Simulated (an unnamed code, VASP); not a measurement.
One calculation of LaMg3, two programs

```
CELL_PARAMETERS angstrom
4.75265 0.00000 0.00000
0.00000 4.75265 0.00000
0.00000 0.00000 4.96687
ATOMIC_POSITIONS crystal
La 0.95792 0.00000 0.00000
Mg 0.50000 0.00000 0.50000
Mg 0.50000 0.50000 0.00000
Mg 0.00000 0.50000 0.50000
```

Alike in both runs: task single point; functional LDA; k mesh 5 × 5 × 5; no spin polarisation.

|  | VASP | unnamed code |
| --- | --- | --- |
| version | VASP 6.6.1 | unnamed code |
| potentials or method | VASP PAW LDA potentials, release 64 (La, Mg) | plane waves, PAW |
| plane-wave cutoff (eV) | 520 | 420 |
| occupations | methfessel-paxton of order 1, width 0.15 eV | cold, width 0.15 eV |
| valence electrons in the cell | 17 | 41 |

|  | VASP | unnamed code | unnamed code less VASP |
| --- | --- | --- | --- |
| rms of the force components (eV/Å) | 0.315 | 0.312 | -0.0030 |

LDA's correlation is that of Perdew and Zunger in VASP and of Perdew and Wang (1992) in the unnamed code. Atom by atom the forces differ by 0.003 eV/Å (rms over components). VASP's potentials hold 17 valence electrons a cell and the unnamed code's 41, so a difference there can come from the potentials and not from the codes.

Spin-orbit coupling is off throughout.
